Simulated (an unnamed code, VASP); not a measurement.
Two plane-wave programs on AlP

File INCAR:

```
SYSTEM = AlP
ALGO = Normal
EDIFF = 1E-6
ENCUT = 500
GGA_COMPAT = .FALSE.
ISIF = 2
ISMEAR = 0
LASPH = .TRUE.
LCHARG = .FALSE.
LREAL = .FALSE.
LWAVE = .FALSE.
NBANDS = 11
NELM = 120
PREC = Accurate
SIGMA = 0.01
```

File KPOINTS:

```
k-points
0
G
  8 8 8
  0 0 0
```

POSCAR

```
AlP
1.0
    0.0000000000      2.7169259382      2.7169259382
    2.7169259382      0.0000000000      2.7169259382
    2.7169259382      2.7169259382      0.0000000000
Al P
1 1
Direct
    0.0018403152      0.0018403152      0.0018403152
    0.7500000000      0.7500000000      0.7500000000
```

Input for the unnamed code:

```yaml
crystal:
  lattice:
    - [0.0, 2.71692593824, 2.71692593824]
    - [2.71692593824, 0.0, 2.71692593824]
    - [2.71692593824, 2.71692593824, 0.0]
  atoms:
    - { symbol: Al, position: [0.001840315163, 0.001840315163, 0.001840315163] }
    - { symbol: P, position: [0.75, 0.75, 0.75] }
kpoints:
  mp_grid: { grid: [8, 8, 8] }
scf:
  occupations: { method: fixed }
  convergence: { dr2_threshold: 1.0e-10 }
hamiltonian:
  xc: lda
  pseudopotentials: { kind: paw }
output:
  forces: true
  stress: true
  eigenstates:
    kpoints:
      - [0.0, 0.0, 0.0]
      - [0.0, -0.5, -0.5]
      - [-0.5, 0.0, -0.5]
      - [-0.5, -0.5, 0.0]
      - [0.0, 0.5, 0.0]
      - [0.5, 0.0, 0.0]
      - [0.0, 0.0, 0.5]
      - [0.5, 0.5, 0.5]
  eigenvalues: true
```

Change from the starting cell: atom 1 moved by [0.01, 0.01, 0.01] A, PAW files.

Alike in both runs: task single point; functional LDA; k mesh 8 × 8 × 8; no spin polarisation.

```csv
,VASP,unnamed code
version,VASP 6.6.1,unnamed code
potentials or method,"VASP PAW LDA potentials, release 64 (Al, P)","PAW with the unnamed code's default frozen-core files, scalar-relativistic"
plane-wave cutoff (eV),500,420
occupations,"gaussian, width 0.01 eV",fixed
valence electrons in the cell,8,8
```

The unnamed code gave:

| Item | Value |
| --- | --- |
| gap on the k mesh at the Fermi level (eV) | 1.36 |
| pressure (GPa) | 0.0 |
| traceless stress, the component that is largest in VASP (GPa) | -0.34 |
| rms of the force components (eV/Å) | 0.100 |

Which values does VASP return?

gap on the k mesh at the Fermi level (eV): 1.36; pressure (GPa): 0.1; traceless stress, the component that is largest in VASP (GPa): -0.34; rms of the force components (eV/Å): 0.100.

LDA's correlation is that of Perdew and Zunger in VASP and of Perdew and Wang (1992) in the unnamed code. Atom by atom the forces differ by 0.000 eV/Å (rms over components).

Time and hardware:

- unnamed code: 2.8 s of wall time on 1 thread of an Arm Neoverse V2, started by `dft run input.yaml --threads 1 --pin off --max-ram 3072MiB --backend cpu --events-out ev --progress --plain --runs-dir out`.

Each time is that of a single run on a shared host, so it is rough. A run may also have computed things that aren't shown. The unnamed code was a development build. These times show the scale of the cost.
